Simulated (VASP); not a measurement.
# Zr (P6_3/mmc) in VASP: a series of runs

The runs below take Zr through electric field gradients, with LDA.

Program: VASP 6.6.1. These are calculated values, not measurements. Logs are shortened: lines on timing, memory, paths and dates and some standing lists are left out, and cuts for length are marked.

## (1) The cell of the first run

Symmetry: P6_3/mmc, No. 194, hexagonal system. Conventional cell: a = 3.297 Å, b = 3.297 Å, c = 5.147 Å, α = 90.00°, β = 90.00°, γ = 120.00°. Within 4.2 Å of Zr (site symmetry -6m2) lie 12 Zr at 3.20 to 3.30 Å.

## (2) Electric field gradients, LDA (equal xx and yy strain of +2 %)

Input file INCAR:

```
SYSTEM = Zr
PREC = Accurate ; ENCUT = 400
EDIFF = 1E-8 ; ISMEAR = -1
SIGMA = 0.03 ; LREAL = .FALSE.
LASPH = .TRUE. ; NELM = 120
ALGO = Normal ; ISIF = 2
LWAVE = .FALSE. ; LCHARG = .FALSE.
GGA = CA ; LEFG = .TRUE.
NBANDS = 19 ; GGA_COMPAT = .FALSE.
```

Input file KPOINTS:

```
Automatic mesh
0
G
  13 13 7
  0 0 0
```

Input file POSCAR:

```
Zr
1.0
    3.2966381870      0.0000000000      0.0000000000
   -1.6483190934      2.8549724169      0.0000000000
    0.0000000000      0.0000000000      5.1470000000
Zr
2
Direct
    0.3333333333      0.6666666667      0.2500000000
    0.6666666667      0.3333333333      0.7500000000
```

Potentials or basis: VASP PAW LDA potentials, release 64 (Zr_sv).

Launch:

```bash
$ cat potpaw_LDA.64/Zr_sv/POTCAR > POTCAR
$ mpirun -np 1 vasp_std > vasp.out
```

OUTCAR:

```text
SYSTEM = Zr
   PREC = Accurate
   ENCUT = 400
   EDIFF = 1E-8
   ISMEAR = -1
   LREAL = .FALSE.
   LASPH = .TRUE.
   NELM = 120
   ISIF = 2
   GGA = CA

 ion  position               nearest neighbor table
   1  0.333  0.667  0.250-   2 3.20   2 3.20   2 3.20   2 3.20   2 3.20   2 3.20
   2  0.667  0.333  0.750-   1 3.20   1 3.20   1 3.20   1 3.20   1 3.20   1 3.20

  LATTYP: Found a hexagonal cell.
 ALAT       =     3.2966381870
 C/A-ratio  =     1.5612875020

  Lattice vectors:

 A1 = (   3.2966381870,   0.0000000000,   0.0000000000)
 A2 = (  -1.6483190934,   2.8549724169,   0.0000000000)
 A3 = (   0.0000000000,   0.0000000000,   5.1470000000)

Analysis of symmetry for initial positions (statically):
=====================================================================
 Subroutine PRICEL returns:
 Original cell was already a primitive cell.

 Routine SETGRP: Setting up the symmetry group for a
 hexagonal supercell.

 Subroutine GETGRP returns: Found 24 space group operations
 (whereof 12 operations were pure point group operations)
 out of a pool of 24 trial point group operations.

The static configuration has the point symmetry D_3d.
 The point group associated with its full space group is D_6h.

Analysis of symmetry for dynamics (positions and initial velocities):
=====================================================================
 Subroutine PRICEL returns:
 Original cell was already a primitive cell.

 Routine SETGRP: Setting up the symmetry group for a
 hexagonal supercell.

 Subroutine GETGRP returns: Found 24 space group operations
 (whereof 12 operations were pure point group operations)
 out of a pool of 24 trial point group operations.

The dynamic configuration has the point symmetry D_3d.
 The point group associated with its full space group is D_6h.

 Subroutine INISYM returns: Found 24 space group operations
 (whereof 12 operations are pure point group operations),
 and found     1 'primitive' translations

----------------------------------------------------------------------------------------

                                     Primitive cell

  volume of cell :      48.4426

  direct lattice vectors                    reciprocal lattice vectors
     3.296638187  0.000000000  0.000000000     0.303339324  0.175133041  0.000000000
    -1.648319093  2.854972417  0.000000000     0.000000000  0.350266081  0.000000000
     0.000000000  0.000000000  5.147000000     0.000000000  0.000000000  0.194287935

  length of vectors
     3.296638187  3.296638187  5.147000000     0.350266081  0.350266081  0.194287935

  position of ions in fractional coordinates (direct lattice)
     0.333333333  0.666666667  0.250000000
     0.666666667  0.333333333  0.750000000

  ion indices of the primitive-cell ions
   primitive index   ion index
                 1           1
                 2           2

----------------------------------------------------------------------------------------

 KPOINTS: Automatic mesh

Automatic generation of k-mesh.
 Grid dimensions read from file:
 generate k-points for:   13   13    7

 Generating k-lattice:

  Cartesian coordinates                     Fractional coordinates (reciprocal lattice)
     0.023333794  0.013471772  0.000000000     0.076923077  0.000000000  0.000000000
     0.000000000  0.026943545  0.000000000     0.000000000  0.076923077  0.000000000
     0.000000000  0.000000000  0.027755419     0.000000000  0.000000000  0.142857143

  Length of vectors
     0.026943545  0.026943545  0.027755419

  Shift w.r.t. Gamma in fractional coordinates (k-lattice)
     0.000000000  0.000000000  0.000000000

 Subroutine IBZKPT returns following result:
 ===========================================

 Found     84 irreducible k-points:

 Following reciprocal coordinates:
            Coordinates               Weight
  0.000000  0.000000  0.000000      1.000000
  0.076923 -0.000000  0.000000      6.000000
  0.153846 -0.000000  0.000000      6.000000
  0.230769 -0.000000  0.000000      6.000000
  0.307692 -0.000000  0.000000      6.000000
  0.384615 -0.000000  0.000000      6.000000
[... 16 lines left out ...]
  0.076923 -0.000000  0.142857     12.000000
  0.153846 -0.000000  0.142857     12.000000
 [... further k-points ...]
   k-points           NKPTS =     84   k-points in BZ     NKDIM =     84   number of bands    NBANDS=     19
   number of dos      NEDOS =    301   number of ions     NIONS =      2
   total plane-waves  NPLWV =  20736
   dimension x,y,z NGX =    24 NGY =   24 NGZ =   36
   dimension x,y,z NGXF=    48 NGYF=   48 NGZF=   72
   ions per type =               2
   NGX,Y,Z   is equivalent  to a cutoff of  12.10, 12.10, 11.63 a.u.
   NGXF,Y,Z  is equivalent  to a cutoff of  24.21, 24.21, 23.26 a.u.
 SYSTEM =  Zr
   PREC   = accura    normal or accurate (medium, high low for compatibility)
   ISTART =      0    job   : 0-new  1-cont  2-samecut
   ICHARG =      2    charge: 1-file 2-atom 10-const
   ISPIN  =      1    spin polarized calculation?
   LNONCOLLINEAR =      F non collinear calculations
   LSORBIT =      F    spin-orbit coupling
   LASPH  =      T    aspherical Exc in radial PAW
   ENCUT  =  400.0 eV  29.40 Ry    5.42 a.u.   5.38  5.38  8.39*2*pi/ulx,y,z
   NELM   =    120;   NELMIN=  2; NELMDL= -5     # of ELM steps
   EDIFF  = 0.1E-07   stopping-criterion for ELM
   LREAL  =      F    real-space projection
   EDIFFG = 0.1E-06   stopping-criterion for IOM
   NSW    =      0    number of steps for IOM
   IBRION =     -1    ionic relax: 0-MD 1-quasi-New 2-CG
   NFREE  =      0    steps in history (QN), initial steepest desc. (CG)
   ISIF   =      2    stress and relaxation
   ISYM   =      2    0-nonsym 1-usesym 2-fastsym
   POTIM  = 0.5000    time-step for ionic-motion
   TEBEG  =    0.0;   TEEND  =   0.0 temperature during run
   PSTRESS=    0.0 pullay stress
   NELECT =      24.0000    total number of electrons
   NUPDOWN=      -1.0000    fix difference up-down
   EMIN   =  10.00;   EMAX   =-10.00  energy-range for DOS
   EFERMI =   0.00;   METHOD = LEGACY
   ISMEAR =    -1;   SIGMA  =   0.03  broadening in eV -4-tet -1-fermi 0-gaus
   EFERMI_NEDOS =   21; number of points for ismear=-14 and -15
   IALGO  =     38    algorithm
   IMIX   =      4    mixing-type and parameters
     AMIX     =   0.40;   BMIX     =  1.00
     AMIX_MAG =   1.60;   BMIX_MAG =  1.00
  volume/ion in A,a.u.               =      24.22       163.45
  Fermi-wavevector in a.u.,A,eV,Ry     =   1.295397  2.447945 22.831292  1.678053
  Thomas-Fermi vector in A             =   2.426919
   LORBIT       =      0    0 simple, 1 ext, 2 COOP (PROOUT), +10 PAW based schemes
   GGA     = CA    functional components
   LHFCALC =     F    Hartree Fock is set to
   AEXX    =    0.0000 exact exchange contribution
   IVDW    =     0    specifies the selected vdW correction
   LEPSILON=     F    determine dielectric tensor
   LRPA    =     F    only Hartree local field effects (RPA)
 non-spin polarized calculation
  energy-cutoff  :      400.00
  volume of cell :       48.44
 maximum number of plane-waves:       905
 NGX is ok and might be reduce to    24

 number of electron      23.9999999 magnetization

 Free energy of the ion-electron system (eV)
  ---------------------------------------------------
  ext. energy  EPLUGINS =         0.00000000
  ---------------------------------------------------
  free energy    TOTEN  =       -18.43216407 eV

  energy without entropy =      -18.42397932  energy(sigma->0) =      -18.42807170

 E-fermi :   8.3882     XC(G=0): -11.1159

 val. band max:        8.3853534159   @ k =   0.1538  -0.0000   0.2857
 cond. band min:       8.3962888393   @ k =   0.0769   0.0769   0.1429
 fundamental gap:      0.0109354234
 Fermi energy:         8.3881636578

 k-point     1 :       0.0000    0.0000    0.0000
  band No.  band energies     occupation
      1     -40.2849      2.00000
      2     -40.1400      2.00000
      3     -18.9163      2.00000
      4     -18.1326      2.00000
      5     -18.1326      2.00000
      6     -17.9901      2.00000
[... 11 lines left out ...]
     18      10.2361      0.00000
     19      12.5519      0.00000

 k-point     2 :       0.0769   -0.0000    0.0000
  band No.  band energies     occupation
      1     -40.2793      2.00000
      2     -40.1380      2.00000
      3     -18.9000      2.00000
      4     -18.1658      2.00000
      5     -18.1440      2.00000
      6     -18.0252      2.00000
[... 11 lines left out ...]
     18      10.1026      0.00000
     19      12.6557      0.00000

 k-point     3 :       0.1538   -0.0000    0.0000
  band No.  band energies     occupation
      1     -40.2632      2.00000
      2     -40.1328      2.00000
      3     -18.8530      2.00000
      4     -18.2582      2.00000
      5     -18.1748      2.00000
      6     -18.1200      2.00000
[... 11 lines left out ...]
     18      10.3648      0.00000
     19      12.8841      0.00000

 k-point     4 :       0.2308   -0.0000    0.0000
  band No.  band energies     occupation
      1     -40.2397      2.00000
      2     -40.1264      2.00000
      3     -18.7806      2.00000
      4     -18.3885      2.00000
      5     -18.2485      2.00000
      6     -18.2164      2.00000
[... 11 lines left out ...]
     18      10.9770      0.00000
     19      13.1149      0.00000

 k-point     5 :       0.3077   -0.0000    0.0000
  band No.  band energies     occupation
      1     -40.2129      2.00000
      2     -40.1214      2.00000
      3     -18.6921      2.00000
      4     -18.5271      2.00000
      5     -18.3794      2.00000
      6     -18.2589      2.00000
[... 11 lines left out ...]
     18      11.7415      0.00000
     19      13.2886      0.00000
[... 334 lines left out ...]
      2     -40.1307      2.00000
      3     -18.6167      2.00000
      4     -18.4850      2.00000
      5     -18.4400      2.00000
      6     -18.4091      2.00000
[... 11 lines left out ...]
     18      12.9993      0.00000
     19      14.3444      0.00000

 k-point    22 :       0.0000    0.0000    0.1429
  band No.  band energies     occupation
      1     -40.2779      2.00000
      2     -40.1472      2.00000
      3     -18.8726      2.00000
      4     -18.1257      2.00000
      5     -18.1257      2.00000
      6     -18.0268      2.00000
[... 11 lines left out ...]
     18      10.5129      0.00000
     19      12.6105      0.00000

 k-point    23 :       0.0769   -0.0000    0.1429
  band No.  band energies     occupation
      1     -40.2724      2.00000
      2     -40.1451      2.00000
      3     -18.8585      2.00000
      4     -18.1577      2.00000
      5     -18.1367      2.00000
      6     -18.0635      2.00000
[... 11 lines left out ...]
     18      10.4725      0.00000
     19      12.6945      0.00000

 k-point    24 :       0.1538   -0.0000    0.1429
  band No.  band energies     occupation
      1     -40.2569      2.00000
      2     -40.1394      2.00000
      3     -18.8187      2.00000
      4     -18.2467      2.00000
      5     -18.1666      2.00000
      6     -18.1582      2.00000
[... 11 lines left out ...]
     18      10.5662      0.00000
     19      12.8758      0.00000

 [... further k-points ...]

------------------------ aborting loop because EDIFF is reached ----------------------------------------

  FORCE on cell =-STRESS in cart. coord.  units (eV):
  Direction    XX          YY          ZZ          XY          YZ          ZX
  --------------------------------------------------------------------------------------
  -------------------------------------------------------------------------------------
  Total       -2.9791832     -2.9791832     -2.3976371     -0.0000000     -0.0000000     -0.0000000
  in kB      -98.5327092    -98.5327092    -79.2988091     -0.0000000     -0.0000000     -0.0000000
  external PRESSURE =     -92.1214092 kB  Pullay stress =       0.0000000 kB

 VOLUME and BASIS-vectors are now :
 -----------------------------------------------------------------------------
  energy-cutoff  :      400.00
  volume of cell :       48.44
      direct lattice vectors                 reciprocal lattice vectors
     3.296638187  0.000000000  0.000000000     0.303339324  0.175133041  0.000000000
    -1.648319093  2.854972417  0.000000000     0.000000000  0.350266081  0.000000000
     0.000000000  0.000000000  5.147000000     0.000000000  0.000000000  0.194287935

 POSITION                                       TOTAL-FORCE (eV/Angst)
 -----------------------------------------------------------------------------------
     -0.00000      1.90331      1.28675         0.000000      0.000000      0.000000
      1.64832      0.95166      3.86025        -0.000000     -0.000000      0.000000
 -----------------------------------------------------------------------------------
    total drift:                               -0.000000      0.000000     -0.000000

  FREE ENERGIE OF THE ION-ELECTRON SYSTEM (eV)
  ---------------------------------------------------
  free  energy   TOTEN  =       -18.4321640692 eV

  energy  without entropy=      -18.4239793228  energy(sigma->0) =      -18.42807170

 Electric field gradients (V/A^2)
---------------------------------------------------------------------
 ion       V_xx      V_yy      V_zz      V_xy      V_xz      V_yz
---------------------------------------------------------------------
   1     -23.216   -23.216    46.432     0.000     0.000    -0.000
   2     -23.216   -23.216    46.432     0.000    -0.000     0.000
---------------------------------------------------------------------

 Electric field gradients after diagonalization (V/A^2)
 (convention: |V_zz| > |V_xx| > |V_yy|)
----------------------------------------------------------------------
 ion       V_xx      V_yy      V_zz     asymmetry (V_yy - V_xx)/ V_zz
----------------------------------------------------------------------
   1     -23.216   -23.216    46.432       0.000
   2     -23.216   -23.216    46.432       0.000
----------------------------------------------------------------------

           NMR quadrupolar parameters

 Cq : quadrupolar parameter    Cq=e*Q*V_zz/h
 eta: asymmetry parameters     (V_yy - V_xx)/ V_zz
 Q  : nuclear electric quadrupole moment in mb (millibarn)
----------------------------------------------------------------------
 ion       Cq(MHz)       eta       Q (mb)
----------------------------------------------------------------------
   1       0.112       0.000       1.000
   2       0.112       0.000       1.000
----------------------------------------------------------------------
```

Wall time 45 s (1 thread of AMD EPYC 7R13 (Zen 3), shared host); peak memory 0.13 GiB.

What came out:

- Free energy: -18.4322 eV
- Pressure: -9.2 GPa
- Band gap on the k mesh: zero (bands 12 and 13 overlap by 1.15 eV)
- Largest electric field gradient by atom: Zr +46.4 V/Å²

Stress tensor (GPa, compression positive):
```
-9.85  0.00  0.00
 0.00 -9.85  0.00
 0.00  0.00 -7.93
```

Electric field gradients, principal values (V/Å²):
| atom | least | middle | greatest (by size) |
| --- | --- | --- | --- |
| 1 Zr | -23.216 | -23.216 | 46.432 |
| 2 Zr | -23.216 | -23.216 | 46.432 |

Caveat: the cell differs from its parent crystal (equal xx and yy strain of +2 %); the cell stands under tension; without QUAD_EFG the Cq values of the log hold for a quadrupole moment of 1 mb, not for the nuclei.

[end of part 1 of 2]
